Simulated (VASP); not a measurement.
# Tm3F (Fm-3m) in VASP: notebook

Runs on Tm3F. Level: PBE. Tasks: single point, relaxation of cell and atoms.

Everything below comes from runs of VASP 6.6.1. Logs are shortened: lines on timing, memory, paths and dates and some standing lists are left out, and cuts for length are marked.

**1. The cell of the first run**

It takes space group Fm-3m (No. 225, cubic). The conventional cell has a = 6.977 Å, b = 6.977 Å, c = 6.977 Å, α = 90.00°, β = 90.00°, γ = 90.00°. Tm (site symmetry -43m) has 10 Tm at 3.02 to 3.49 Å and 4 F at 3.02 Å within 4.0 Å. Tm (site symmetry m-3m) has 8 Tm at 3.02 Å and 6 F at 3.49 Å within 4.0 Å. Within 4.0 Å of F (site symmetry m-3m) lie 14 Tm at 3.02 to 3.49 Å.

The cell was generated, and may not be a known phase.

**2. Single point, PBE**

INCAR

```
PREC = Accurate ; ENCUT = 600
EDIFF = 1E-6 ; ISMEAR = 0
SIGMA = 0.1 ; LREAL = F
LASPH = T ; NELM = 200
ALGO = Normal ; ISIF = 2
LWAVE = F ; LCHARG = F
GGA = PE ; NBANDS = 25
GGA_COMPAT = F ; LMAXMIX = 6
```

KPOINTS

```
Automatic mesh
0
Gamma
  4 4 4
```

POSCAR

```
Tm3F
1.0
    0.0000000000      3.4885238000      3.4885238000
    3.4885238000      0.0000000000      3.4885238000
    3.4885238000      3.4885238000      0.0000000000
Tm F
3 1
Direct
    0.2500000000      0.2500000000      0.2500000000
    0.7500000000      0.7500000000      0.7500000000
    0.0000000000      0.0000000000      0.0000000000
    0.5000000000      0.5000000000      0.5000000000
```

Potentials or basis: VASP PAW PBE potentials, release 64 (Tm_3, F), 4f in core.

The run is started by

```console
$ cat potpaw_PBE.64/Tm_3/POTCAR potpaw_PBE.64/F/POTCAR > POTCAR
$ mpirun -np 1 vasp_std > vasp.out
```

OUTCAR:

```text
PREC = Accurate
   ENCUT = 600
   EDIFF = 1E-6
   ISMEAR = 0
   LREAL = F
   LASPH = T
   NELM = 200
   ISIF = 2
   GGA = PE

 ion  position               nearest neighbor table
   1  0.250  0.250  0.250-   3 3.02   3 3.02   3 3.02   3 3.02   2 3.49   2 3.49   2 3.49   2 3.49
                             2 3.49   2 3.49
   2  0.750  0.750  0.750-   3 3.02   3 3.02   3 3.02   3 3.02   1 3.49   1 3.49   1 3.49   1 3.49
                             1 3.49   1 3.49
   3  0.000  0.000  0.000-   2 3.02   2 3.02   2 3.02   1 3.02   2 3.02   1 3.02   1 3.02   1 3.02

   4  0.500  0.500  0.500-

  LATTYP: Found a face centered cubic cell.
 ALAT       =     6.9770476000

  Lattice vectors:

 A1 = (   0.0000000000,   3.4885238000,   3.4885238000)
 A2 = (   3.4885238000,   0.0000000000,   3.4885238000)
 A3 = (   3.4885238000,   3.4885238000,   0.0000000000)

Analysis of symmetry for initial positions (statically):
=====================================================================
 Subroutine PRICEL returns:
 Original cell was already a primitive cell.

 Routine SETGRP: Setting up the symmetry group for a
 face centered cubic supercell.

 Subroutine GETGRP returns: Found 48 space group operations
 (whereof 48 operations were pure point group operations)
 out of a pool of 48 trial point group operations.

The static configuration has the point symmetry O_h .

Analysis of symmetry for dynamics (positions and initial velocities):
=====================================================================
 Subroutine PRICEL returns:
 Original cell was already a primitive cell.

 Routine SETGRP: Setting up the symmetry group for a
 face centered cubic supercell.

 Subroutine GETGRP returns: Found 48 space group operations
 (whereof 48 operations were pure point group operations)
 out of a pool of 48 trial point group operations.

The dynamic configuration has the point symmetry O_h .

 Subroutine INISYM returns: Found 48 space group operations
 (whereof 48 operations are pure point group operations),
 and found     1 'primitive' translations

----------------------------------------------------------------------------------------

                                     Primitive cell

  volume of cell :      84.9093

  direct lattice vectors                    reciprocal lattice vectors
     0.000000000  3.488523800  3.488523800    -0.143327100  0.143327100  0.143327100
     3.488523800  0.000000000  3.488523800     0.143327100 -0.143327100  0.143327100
     3.488523800  3.488523800  0.000000000     0.143327100  0.143327100 -0.143327100

  length of vectors
     4.933517671  4.933517671  4.933517671     0.248249820  0.248249820  0.248249820

  position of ions in fractional coordinates (direct lattice)
     0.250000000  0.250000000  0.250000000
     0.750000000  0.750000000  0.750000000
     0.000000000  0.000000000  0.000000000
     0.500000000  0.500000000  0.500000000

  ion indices of the primitive-cell ions
   primitive index   ion index
                 1           1
                 2           2
                 3           3
                 4           4

----------------------------------------------------------------------------------------

 KPOINTS: Automatic mesh

Automatic generation of k-mesh.
 Grid dimensions read from file:
 generate k-points for:    4    4    4

 Generating k-lattice:

  Cartesian coordinates                     Fractional coordinates (reciprocal lattice)
    -0.035831775  0.035831775  0.035831775     0.250000000  0.000000000  0.000000000
     0.035831775 -0.035831775  0.035831775     0.000000000  0.250000000  0.000000000
     0.035831775  0.035831775 -0.035831775     0.000000000  0.000000000  0.250000000

  Length of vectors
     0.062062455  0.062062455  0.062062455

  Shift w.r.t. Gamma in fractional coordinates (k-lattice)
     0.000000000  0.000000000  0.000000000

 Subroutine IBZKPT returns following result:
 ===========================================

 Found      8 irreducible k-points:

 Following reciprocal coordinates:
            Coordinates               Weight
  0.000000  0.000000  0.000000      1.000000
  0.250000  0.000000  0.000000      8.000000
  0.500000  0.000000  0.000000      4.000000
  0.250000  0.250000  0.000000      6.000000
  0.500000  0.250000  0.000000     24.000000
 -0.250000  0.250000  0.000000     12.000000
  0.500000  0.500000  0.000000      3.000000
 -0.250000  0.500000  0.250000      6.000000
   k-points           NKPTS =      8   k-points in BZ     NKDIM =      8   number of bands    NBANDS=     25
   number of dos      NEDOS =    301   number of ions     NIONS =      4
   total plane-waves  NPLWV =  64000
   dimension x,y,z NGX =    40 NGY =   40 NGZ =   40
   dimension x,y,z NGXF=    80 NGYF=   80 NGZF=   80
   ions per type =               3   1
   NGX,Y,Z   is equivalent  to a cutoff of  13.48, 13.48, 13.48 a.u.
   NGXF,Y,Z  is equivalent  to a cutoff of  26.96, 26.96, 26.96 a.u.
 SYSTEM =  unknown system
   PREC   = accura    normal or accurate (medium, high low for compatibility)
   ISTART =      0    job   : 0-new  1-cont  2-samecut
   ICHARG =      2    charge: 1-file 2-atom 10-const
   ISPIN  =      1    spin polarized calculation?
   LNONCOLLINEAR =      F non collinear calculations
   LSORBIT =      F    spin-orbit coupling
   LASPH  =      T    aspherical Exc in radial PAW
   ENCUT  =  600.0 eV  44.10 Ry    6.64 a.u.   9.85  9.85  9.85*2*pi/ulx,y,z
   NELM   =    200;   NELMIN=  2; NELMDL= -5     # of ELM steps
   EDIFF  = 0.1E-05   stopping-criterion for ELM
   LREAL  =      F    real-space projection
   EDIFFG = 0.1E-04   stopping-criterion for IOM
   NSW    =      0    number of steps for IOM
   IBRION =     -1    ionic relax: 0-MD 1-quasi-New 2-CG
   NFREE  =      0    steps in history (QN), initial steepest desc. (CG)
   ISIF   =      2    stress and relaxation
   ISYM   =      2    0-nonsym 1-usesym 2-fastsym
   POTIM  = 0.5000    time-step for ionic-motion
   TEBEG  =    0.0;   TEEND  =   0.0 temperature during run
   PSTRESS=    0.0 pullay stress
   NELECT =      34.0000    total number of electrons
   NUPDOWN=      -1.0000    fix difference up-down
   EMIN   =  10.00;   EMAX   =-10.00  energy-range for DOS
   EFERMI =   0.00;   METHOD = LEGACY
   ISMEAR =     0;   SIGMA  =   0.10  broadening in eV -4-tet -1-fermi 0-gaus
   EFERMI_NEDOS =   21; number of points for ismear=-14 and -15
   IALGO  =     38    algorithm
   IMIX   =      4    mixing-type and parameters
     AMIX     =   0.40;   BMIX     =  1.00
     AMIX_MAG =   1.60;   BMIX_MAG =  1.00
  volume/ion in A,a.u.               =      21.23       143.25
  Fermi-wavevector in a.u.,A,eV,Ry     =   1.206654  2.280246 19.810274  1.456014
  Thomas-Fermi vector in A             =   2.342315
   LORBIT       =      0    0 simple, 1 ext, 2 COOP (PROOUT), +10 PAW based schemes
   GGA     = PE    functional components
   LHFCALC =     F    Hartree Fock is set to
   AEXX    =    0.0000 exact exchange contribution
   IVDW    =     0    specifies the selected vdW correction
   LEPSILON=     F    determine dielectric tensor
   LRPA    =     F    only Hartree local field effects (RPA)
 non-spin polarized calculation
 Gauss-broadening in eV      SIGMA  =   0.10
  energy-cutoff  :      600.00
  volume of cell :       84.91
 maximum number of plane-waves:      2874
   NGX = 19   NGY = 19   NGZ = 19

 number of electron      34.0000008 magnetization

 Free energy of the ion-electron system (eV)
  ---------------------------------------------------
  ext. energy  EPLUGINS =         0.00000000
  ---------------------------------------------------
  free energy    TOTEN  =       -14.93810375 eV

  energy without entropy =      -14.89615009  energy(sigma->0) =      -14.91712692

 E-fermi :   3.6295     XC(G=0): -10.5552

 val. band max:        3.5633698351   @ k =   0.5000   0.0000   0.0000
 cond. band min:       3.6449146152   @ k =   0.2500   0.0000   0.0000
 fundamental gap:      0.0815447800
 Fermi energy:         3.6295308253

 k-point     1 :       0.0000    0.0000    0.0000
  band No.  band energies     occupation
      1     -21.8595      2.00000
      2     -21.8595      2.00000
      3     -21.8595      2.00000
      4     -21.7540      2.00000
      5     -21.7540      2.00000
      6     -21.7540      2.00000
[... 17 lines left out ...]
     24       8.8292      0.00000
     25       8.8293      0.00000

 k-point     2 :       0.2500    0.0000    0.0000
  band No.  band energies     occupation
      1     -21.9759      2.00000
      2     -21.9600      2.00000
      3     -21.9600      2.00000
      4     -21.6716      2.00000
      5     -21.6716      2.00000
      6     -21.5812      2.00000
[... 17 lines left out ...]
     24       7.5434      0.00000
     25       7.8396      0.00000

 k-point     3 :       0.5000    0.0000    0.0000
  band No.  band energies     occupation
      1     -22.0182      2.00000
      2     -22.0182      2.00000
      3     -21.9573      2.00000
      4     -21.6395      2.00000
      5     -21.6331      2.00000
      6     -21.6331      2.00000
[... 17 lines left out ...]
     24       6.2560      0.00000
     25       6.2560      0.00000

 k-point     4 :       0.2500    0.2500    0.0000
  band No.  band energies     occupation
      1     -22.0767      2.00000
      2     -22.0767      2.00000
      3     -21.8551      2.00000
      4     -21.6012      2.00000
      5     -21.5703      2.00000
      6     -21.5703      2.00000
[... 17 lines left out ...]
     24       8.0352      0.00000
     25       8.0381      0.00000

 k-point     5 :       0.5000    0.2500    0.0000
  band No.  band energies     occupation
      1     -22.1202      2.00000
      2     -22.1192      2.00000
      3     -21.8777      2.00000
      4     -21.6863      2.00000
      5     -21.5402      2.00000
      6     -21.5072      2.00000
[... 17 lines left out ...]
     24       6.7183      0.00000
     25       7.3880      0.00000

 k-point     6 :      -0.2500    0.2500    0.0000
  band No.  band energies     occupation
      1     -22.0677      2.00000
      2     -22.0274      2.00000
      3     -21.9745      2.00000
      4     -21.6715      2.00000
      5     -21.6161      2.00000
      6     -21.4989      2.00000
[... 17 lines left out ...]
     24       6.4889      0.00000
     25       7.6071      0.00000

 k-point     7 :       0.5000    0.5000    0.0000
  band No.  band energies     occupation
      1     -22.1957      2.00000
      2     -22.1957      2.00000
      3     -21.8557      2.00000
      4     -21.4749      2.00000
      5     -21.4749      2.00000
      6     -21.4620      2.00000
[... 17 lines left out ...]
     24       7.8629      0.00000
     25       7.8630      0.00000

 k-point     8 :      -0.2500    0.5000    0.2500
  band No.  band energies     occupation
      1     -22.2277      2.00000
      2     -21.9536      2.00000
      3     -21.9536      2.00000
      4     -21.8051      2.00000
      5     -21.4623      2.00000
      6     -21.4561      2.00000
[... 17 lines left out ...]
     24       6.5529      0.00000
     25       7.5970      0.00000

------------------------ aborting loop because EDIFF is reached ----------------------------------------

  FORCE on cell =-STRESS in cart. coord.  units (eV):
  Direction    XX          YY          ZZ          XY          YZ          ZX
  --------------------------------------------------------------------------------------
  -------------------------------------------------------------------------------------
  Total        6.0672466      6.0672466      6.0672466      0.0000000     -0.0000000      0.0000000
  in kB      114.4846237    114.4846237    114.4846237      0.0000000     -0.0000000      0.0000000
  external PRESSURE =     114.4846237 kB  Pullay stress =       0.0000000 kB

 VOLUME and BASIS-vectors are now :
 -----------------------------------------------------------------------------
  energy-cutoff  :      600.00
  volume of cell :       84.91
      direct lattice vectors                 reciprocal lattice vectors
     0.000000000  3.488523800  3.488523800    -0.143327100  0.143327100  0.143327100
     3.488523800  0.000000000  3.488523800     0.143327100 -0.143327100  0.143327100
     3.488523800  3.488523800  0.000000000     0.143327100  0.143327100 -0.143327100

 POSITION                                       TOTAL-FORCE (eV/Angst)
 -----------------------------------------------------------------------------------
      1.74426      1.74426      1.74426         0.000000      0.000000      0.000000
      5.23279      5.23279      5.23279        -0.000000     -0.000000     -0.000000
      0.00000      0.00000      0.00000         0.000000      0.000000      0.000000
      3.48852      3.48852      3.48852         0.000000      0.000000      0.000000
 -----------------------------------------------------------------------------------
    total drift:                               -0.000000      0.000000      0.000000

  FREE ENERGIE OF THE ION-ELECTRON SYSTEM (eV)
  ---------------------------------------------------
  free  energy   TOTEN  =       -14.9381037463 eV

  energy  without entropy=      -14.8961500940  energy(sigma->0) =      -14.91712692
```

Run time: 21 s. Hardware: 1 thread of Intel Xeon 6975P-C (Granite Rapids), shared host; peak memory 0.23 GiB.

Results:

```
Free energy            : -14.9381 eV
Pressure               : 11.4 GPa
Band gap on the k mesh : zero (bands 17 and 18 overlap by 1.17 eV)
```

Caveat: the k points lie up to 0.39 Å⁻¹ apart, too coarse for converged energies and pressures of a metal; spin-orbit coupling is left out, which moves the levels of the heavy elements; the 4f electrons are frozen in the core, so they carry no moment and show no levels; the run has no spin polarisation. Spin polarisation is off, so any magnetic state and its effect on volume and gap are missing.

**3. Single point, PBE**

This run uses another cell than the first one, of 26.12 Å³/atom.

INCAR

```
SYSTEM = Tm3F
PREC = Accurate
ENCUT = 600
EDIFF = 1E-6
ISMEAR = 0
SIGMA = 0.1
LREAL = .False.
LASPH = .True.
NELM = 200
ALGO = Normal
ISIF = 2
LWAVE = .False.
LCHARG = .False.
GGA = PE
NBANDS = 25
GGA_COMPAT = .False.
LMAXMIX = 6
```

KPOINTS

```
regular mesh
0
Gamma
  4 4 4
  0 0 0
```

POSCAR

```
Tm3F
1.0
    0.0000000000      3.7381412846      3.7381412846
    3.7381412846      0.0000000000      3.7381412846
    3.7381412846      3.7381412846      0.0000000000
Tm F
3 1
Direct
    0.2500000000      0.2500000000      0.2500000000
    0.7500000000      0.7500000000      0.7500000000
    0.0000000000      0.0000000000      0.0000000000
    0.5000000000      0.5000000000      0.5000000000
```

Potentials or basis: VASP PAW PBE potentials, release 64 (Tm_3, F), 4f in core.

The run is started by

```console
$ cat potpaw_PBE.64/Tm_3/POTCAR potpaw_PBE.64/F/POTCAR > POTCAR
$ mpirun -np 1 vasp_std > vasp.out
```

It took 28 s on 1 thread of Intel Xeon 6975P-C (Granite Rapids), shared host; peak memory 0.24 GiB.

It converged, with:

| Quantity | Value |
| --- | --- |
| Free energy | -15.5850 eV |
| Pressure | 0.5 GPa |
| Band gap on the k mesh | zero (bands 17 and 18 overlap by 0.87 eV) |

Levels at points of the mesh, in eV from the Fermi level:
```csv
k point,band 14,band 15,band 16,band 17,band 18,band 19,band 20,band 21
"(0.00, 0.00, 0.00)",-4.18,-0.99,-0.99,0.65,0.65,0.65,0.87,0.87
"(0.50, 0.00, 0.00)",-2.04,-1.42,-0.13,0.03,0.03,0.77,0.77,0.83
"(0.50, 0.50, 0.00)",-1.95,-1.79,-1.15,-0.42,0.44,0.56,0.56,2.01
```

Caveat: the k points lie up to 0.36 Å⁻¹ apart, too coarse for converged energies and pressures of a metal; spin-orbit coupling is left out, which moves the levels of the heavy elements; the 4f electrons are frozen in the core, so they carry no moment and show no levels; the run has no spin polarisation. Spin polarisation is off, so any magnetic state and its effect on volume and gap are missing.

[end of part 1 of 3]

The gap in the log of VASP goes by the Fermi energy; the results here count the filled bands.